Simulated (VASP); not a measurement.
# C (Fd-3m) in VASP: further runs, part 3 of 3

VASP 6.6.1. The steps go on from the part before.

## (5) Electric field gradients, PBE+D4

This run uses another cell than the first one, of 6.04 Å³/atom, 1.029 times its volume.

Contents of INCAR:

```
SYSTEM = C
PREC = Accurate
ENCUT = 520
EDIFF = 1E-8
ISMEAR = -1
SIGMA = 0.05
LREAL = .FALSE.
LASPH = .TRUE.
NELM = 120
ALGO = Normal
ISIF = 2
LWAVE = .FALSE.
LCHARG = .FALSE.
GGA = PE
IVDW = 13
LEFG = .TRUE.
NBANDS = 11
GGA_COMPAT = .FALSE.
```

Contents of KPOINTS:

```
Automatic mesh
0
G
  13 13 13
  0 0 0
```

Contents of POSCAR:

```
C
1.0
    0.0000000000      1.8208078262      1.8208078262
    1.8208078262      0.0000000000      1.8208078262
    1.8208078262      1.8208078262      0.0000000000
C
2
Direct
    0.0000000000      0.0000000000      0.0000000000
    0.2500000000      0.2500000000      0.2500000000
```

Potentials or basis: VASP PAW PBE potentials, release 64 (C).

The run is started by

```sh
cat potpaw_PBE.64/C/POTCAR > POTCAR
mpirun -np 1 vasp_std > vasp.out
```

OUTCAR:

```text
SYSTEM = C
   PREC = Accurate
   ENCUT = 520
   EDIFF = 1E-8
   ISMEAR = -1
   LREAL = .FALSE.
   LASPH = .TRUE.
   NELM = 120
   ISIF = 2
   GGA = PE
   IVDW = 13

 ion  position               nearest neighbor table
   1  0.000  0.000  0.000-   2 1.58   2 1.58   2 1.58   2 1.58
   2  0.250  0.250  0.250-   1 1.58   1 1.58   1 1.58   1 1.58

  LATTYP: Found a face centered cubic cell.
 ALAT       =     3.6416156524

  Lattice vectors:

 A1 = (   0.0000000000,   1.8208078262,   1.8208078262)
 A2 = (   1.8208078262,   0.0000000000,   1.8208078262)
 A3 = (   1.8208078262,   1.8208078262,   0.0000000000)

Analysis of symmetry for initial positions (statically):
=====================================================================
 Subroutine PRICEL returns:
 Original cell was already a primitive cell.

 Routine SETGRP: Setting up the symmetry group for a
 face centered cubic supercell.

 Subroutine GETGRP returns: Found 48 space group operations
 (whereof 24 operations were pure point group operations)
 out of a pool of 48 trial point group operations.

The static configuration has the point symmetry T_d .
 The point group associated with its full space group is O_h .

Analysis of symmetry for dynamics (positions and initial velocities):
=====================================================================
 Subroutine PRICEL returns:
 Original cell was already a primitive cell.

 Routine SETGRP: Setting up the symmetry group for a
 face centered cubic supercell.

 Subroutine GETGRP returns: Found 48 space group operations
 (whereof 24 operations were pure point group operations)
 out of a pool of 48 trial point group operations.

The dynamic configuration has the point symmetry T_d .
 The point group associated with its full space group is O_h .

 Subroutine INISYM returns: Found 48 space group operations
 (whereof 24 operations are pure point group operations),
 and found     1 'primitive' translations

----------------------------------------------------------------------------------------

                                     Primitive cell

  volume of cell :      12.0732

  direct lattice vectors                    reciprocal lattice vectors
     0.000000000  1.820807826  1.820807826    -0.274603389  0.274603389  0.274603389
     1.820807826  0.000000000  1.820807826     0.274603389 -0.274603389  0.274603389
     1.820807826  1.820807826  0.000000000     0.274603389  0.274603389 -0.274603389

  length of vectors
     2.575011122  2.575011122  2.575011122     0.475627022  0.475627022  0.475627022

  position of ions in fractional coordinates (direct lattice)
     0.000000000  0.000000000  0.000000000
     0.250000000  0.250000000  0.250000000

  ion indices of the primitive-cell ions
   primitive index   ion index
                 1           1
                 2           2

----------------------------------------------------------------------------------------

 KPOINTS: Automatic mesh

Automatic generation of k-mesh.
 Grid dimensions read from file:
 generate k-points for:   13   13   13

 Generating k-lattice:

[... 80 lines left out ...]
     AMIX     =   0.40;   BMIX     =  1.00
     AMIX_MAG =   1.60;   BMIX_MAG =  1.00
  volume/ion in A,a.u.               =       6.04        40.74
  Fermi-wavevector in a.u.,A,eV,Ry     =   1.427241  2.697095 27.715306  2.037018
  Thomas-Fermi vector in A             =   2.547432
   LORBIT       =      0    0 simple, 1 ext, 2 COOP (PROOUT), +10 PAW based schemes
   GGA     = PE    functional components
   LHFCALC =     F    Hartree Fock is set to
   AEXX    =    0.0000 exact exchange contribution
   IVDW    =    13    specifies the selected vdW correction
   LEPSILON=     F    determine dielectric tensor
   LRPA    =     F    only Hartree local field effects (RPA)
 non-spin polarized calculation
  energy-cutoff  :      520.00
  volume of cell :       12.07
 maximum number of plane-waves:       334
   NGX =  9   NGY =  9   NGZ =  9

 number of electron       8.0000002 magnetization

 Free energy of the ion-electron system (eV)
  ---------------------------------------------------
  ext. energy  EPLUGINS =         0.00000000
  ---------------------------------------------------
  free energy    TOTEN  =       -18.13858490 eV

  energy without entropy =      -18.13858490  energy(sigma->0) =      -18.13858490

 E-fermi :   9.8970     XC(G=0): -12.9401

 val. band max:        8.8488825539   @ k =   0.0000   0.0000   0.0000
 cond. band min:      12.8577387604   @ k =   0.3846   0.3846   0.0000
 fundamental gap:      4.0088562065
 Fermi energy:         9.8970340875

 k-point     1 :       0.0000    0.0000    0.0000
  band No.  band energies     occupation
      1     -11.8087      2.00000
      2       8.8489      2.00000
      3       8.8489      2.00000
      4       8.8489      2.00000
      5      14.2678      0.00000
      6      14.2678      0.00000
      7      14.2678      0.00000
      8      20.7822      0.00000
      9      27.3669      0.00000
     10      34.7118      0.00000
     11      34.7118      0.00000
[... 309 lines left out ...]
 k-point    24 :       0.4615    0.1538    0.0000
  band No.  band energies     occupation
      1      -7.0386      2.00000
      2      -1.8937      2.00000
      3       4.6136      2.00000
      4       5.1781      2.00000
      5      15.6790      0.00000
      6      18.9724      0.00000
      7      19.0093      0.00000
      8      22.1809      0.00000
      9      28.7136      0.00000
     10      31.0397      0.00000
     11      35.0456      0.00000

 [... further k-points ...]

------------------------ aborting loop because EDIFF is reached ----------------------------------------

  DFT-D4 for vdW energy calculation

  Edisp (eV):   -0.40355

  FORCE on cell =-STRESS in cart. coord.  units (eV):
  Direction    XX          YY          ZZ          XY          YZ          ZX
  --------------------------------------------------------------------------------------
  -------------------------------------------------------------------------------------
  Total      -2.02644    -2.02644    -2.02644     0.00000     0.00000     0.00000
  in kB    -268.91975  -268.91975  -268.91975     0.00000     0.00000     0.00000
  external pressure =     -268.92 kB  Pullay stress =        0.00 kB

 VOLUME and BASIS-vectors are now :
 -----------------------------------------------------------------------------
  energy-cutoff  :      520.00
  volume of cell :       12.07
      direct lattice vectors                 reciprocal lattice vectors
     0.000000000  1.820807826  1.820807826    -0.274603389  0.274603389  0.274603389
     1.820807826  0.000000000  1.820807826     0.274603389 -0.274603389  0.274603389
     1.820807826  1.820807826  0.000000000     0.274603389  0.274603389 -0.274603389

 POSITION                                       TOTAL-FORCE (eV/Angst)
 -----------------------------------------------------------------------------------
      0.00000      0.00000      0.00000        -0.000000     -0.000000     -0.000000
      0.91040      0.91040      0.91040         0.000000      0.000000      0.000000
 -----------------------------------------------------------------------------------
    total drift:                                0.000000      0.000000      0.000000

  FREE ENERGIE OF THE ION-ELECTRON SYSTEM (eV)
  ---------------------------------------------------
  free  energy   TOTEN  =       -18.5421349436 eV

  energy  without entropy=      -18.5421349436  energy(sigma->0) =      -18.54213494

 Electric field gradients (V/A^2)
---------------------------------------------------------------------
 ion       V_xx      V_yy      V_zz      V_xy      V_xz      V_yz
---------------------------------------------------------------------
   1       0.000    -0.000    -0.000     0.000     0.000     0.000
   2       0.000    -0.000    -0.000     0.000     0.000     0.000
---------------------------------------------------------------------

 Electric field gradients after diagonalization (V/A^2)
 (convention: |V_zz| > |V_xx| > |V_yy|)
----------------------------------------------------------------------
 ion       V_xx      V_yy      V_zz     asymmetry (V_yy - V_xx)/ V_zz
----------------------------------------------------------------------
   1      -0.000    -0.000     0.000       0.000
   2      -0.000    -0.000     0.000       0.000
----------------------------------------------------------------------

           NMR quadrupolar parameters

 Cq : quadrupolar parameter    Cq=e*Q*V_zz/h
 eta: asymmetry parameters     (V_yy - V_xx)/ V_zz
 Q  : nuclear electric quadrupole moment in mb (millibarn)
----------------------------------------------------------------------
 ion       Cq(MHz)       eta       Q (mb)
----------------------------------------------------------------------
   1       0.000       0.000       1.000
   2       0.000       0.000       1.000
----------------------------------------------------------------------
```

stdout:

```text
POSCAR found type information on POSCAR C
 POSCAR found :  1 types and       2 ions
 scaLAPACK will be used
 LDA part: xc-table for (Slater+PW92), standard interpolation
 POSCAR, INCAR and KPOINTS ok, starting setup
 FFT: planning ... GRIDC
 FFT: planning ... GRID_SOFT
 FFT: planning ... GRID
 WAVECAR not read
 entering main loop
ion   1

ion   2
```

Wall time 12 s (1 thread of Intel Xeon 6975P-C, shared host); peak memory 0.12 GiB.

What came out:

| Property | Result |
| --- | --- |
| Free energy | -18.5421 eV |
| Pressure | -26.9 GPa |
| Band gap on the k mesh | 4.01 eV, indirect (least direct gap 5.42 eV) |
| Dispersion energy per atom | -0.202 eV |

Levels at points of the mesh, in eV from the valence-band top:
| k point | band 2 | band 3 | band 4 | band 5 | band 6 | band 7 |
| --- | --- | --- | --- | --- | --- | --- |
| (0.00, 0.00, 0.00) | 0.00 | 0.00 | 0.00 | 5.42 | 5.42 | 5.42 |

Caveat: without QUAD_EFG the Cq values of the log hold for a quadrupole moment of 1 mb, not for the nuclei.

## (6) Electric field gradients, LDA

This run uses another cell than the first one, of 5.69 Å³/atom, 0.971 times its volume.

INCAR, as its differences from that of step 5:

```diff
@@ -13,4 +13,3 @@
 LCHARG = .FALSE.
-GGA = PE
-IVDW = 13
+GGA = CA
 LEFG = .TRUE.
```

KPOINTS is that of step 5.

Contents of POSCAR:

```
C
1.0
    0.0000000000      1.7857835700      1.7857835700
    1.7857835700      0.0000000000      1.7857835700
    1.7857835700      1.7857835700      0.0000000000
C
2
Direct
    0.0000000000      0.0000000000      0.0000000000
    0.2500000000      0.2500000000      0.2500000000
```

Potentials or basis: VASP PAW LDA potentials, release 64 (C).

The run is started by

```sh
cat potpaw_LDA.64/C/POTCAR > POTCAR
mpirun -np 1 vasp_std > vasp.out
```

OUTCAR:

```text
SYSTEM = C
   PREC = Accurate
   ENCUT = 520
   EDIFF = 1E-8
   ISMEAR = -1
   LREAL = .FALSE.
   LASPH = .TRUE.
   NELM = 120
   ISIF = 2
   GGA = CA

 ion  position               nearest neighbor table
   1  0.000  0.000  0.000-   2 1.55   2 1.55   2 1.55   2 1.55
   2  0.250  0.250  0.250-   1 1.55   1 1.55   1 1.55   1 1.55

  LATTYP: Found a face centered cubic cell.
 ALAT       =     3.5715671400

  Lattice vectors:

 A1 = (   0.0000000000,   1.7857835700,   1.7857835700)
[... 550 lines left out ...]
  ---------------------------------------------------
  free  energy   TOTEN  =       -20.2317680032 eV

  energy  without entropy=      -20.2317680032  energy(sigma->0) =      -20.23176800

 Electric field gradients (V/A^2)
---------------------------------------------------------------------
 ion       V_xx      V_yy      V_zz      V_xy      V_xz      V_yz
---------------------------------------------------------------------
   1      -0.000    -0.000    -0.000    -0.000    -0.000    -0.000
   2      -0.000    -0.000    -0.000    -0.000    -0.000    -0.000
---------------------------------------------------------------------

 Electric field gradients after diagonalization (V/A^2)
 (convention: |V_zz| > |V_xx| > |V_yy|)
----------------------------------------------------------------------
 ion       V_xx      V_yy      V_zz     asymmetry (V_yy - V_xx)/ V_zz
----------------------------------------------------------------------
   1       0.000     0.000    -0.000       0.000
   2       0.000     0.000    -0.000       0.000
----------------------------------------------------------------------

           NMR quadrupolar parameters

 Cq : quadrupolar parameter    Cq=e*Q*V_zz/h
 eta: asymmetry parameters     (V_yy - V_xx)/ V_zz
 Q  : nuclear electric quadrupole moment in mb (millibarn)
----------------------------------------------------------------------
 ion       Cq(MHz)       eta       Q (mb)
----------------------------------------------------------------------
   1      -0.000       0.000       1.000
   2      -0.000       0.000       1.000
----------------------------------------------------------------------
```

OSZICAR:

```text
N       E                     dE             d eps       ncg     rms          rms(c)
DAV:   1    -0.213783094030E+01   -0.21378E+01   -0.48721E+03  1891   0.724E+02
DAV:   2    -0.206578370859E+02   -0.18520E+02   -0.17836E+02  2442   0.122E+02
DAV:   3    -0.210242061123E+02   -0.36637E+00   -0.36563E+00  2151   0.132E+01
DAV:   4    -0.210248778724E+02   -0.67176E-03   -0.67175E-03  1977   0.727E-01
DAV:   5    -0.210248788242E+02   -0.95179E-06   -0.95179E-06  2120   0.256E-02    0.566E+00
DAV:   6    -0.204373227558E+02    0.58756E+00   -0.31252E-01  1902   0.387E+00    0.329E+00
DAV:   7    -0.202319483474E+02    0.20537E+00   -0.37260E-01  2010   0.423E+00    0.709E-01
DAV:   8    -0.202317807628E+02    0.16758E-03   -0.92507E-03  1950   0.788E-01    0.284E-02
DAV:   9    -0.202317663802E+02    0.14383E-04   -0.35351E-05  2109   0.464E-02    0.205E-02
DAV:  10    -0.202317680871E+02   -0.17069E-05   -0.21979E-06  2025   0.121E-02    0.485E-03
DAV:  11    -0.202317680123E+02    0.74877E-07   -0.96956E-08  2095   0.232E-03    0.670E-04
DAV:  12    -0.202317680032E+02    0.90396E-08   -0.21468E-09  1149   0.421E-04
   1 F= -.20231768E+02 E0= -.20231768E+02  d E =-.423161E-10
```

It took 13 s on 1 thread of AMD EPYC 7R43 (Zen 3), shared host; peak memory 0.08 GiB.

Results:

```yaml
Free_energy: -20.2318 eV
Pressure: -13.3 GPa
Band_gap_on_the_k_mesh: 4.10 eV, indirect (least direct gap 5.53 eV)
```

Caveat: without QUAD_EFG the Cq values of the log hold for a quadrupole moment of 1 mb, not for the nuclei.

## (7) The runs side by side

| level | potentials or basis | cell | gap on the mesh (eV) | pressure (GPa) |
| --- | --- | --- | --- | --- |
| PBE | VASP PAW PBE potentials, release 64 (C) | a = 2.550 Å, angles 60.0°, 2 atoms | 4.07 | -11.6 |
| PBE | VASP PAW PBE potentials, release 64 (C) | a = 2.575 Å, angles 60.0°, 2 atoms | 4.01 | -22.2 |
| PBE+D4 | VASP PAW PBE potentials, release 64 (C) | a = 2.575 Å, angles 60.0°, 2 atoms | 4.01 | -26.9 |
| LDA | VASP PAW LDA potentials, release 64 (C) | a = 2.525 Å, angles 60.0°, 2 atoms | 4.10 | -13.3 |

Alike in all rows: task electric field gradients; no spin polarisation; k mesh 13 × 13 × 13; cutoff (eV) 520; smearing fermi-dirac 0.05 eV.

Absolute energies hang on the potentials; compare differences alone.
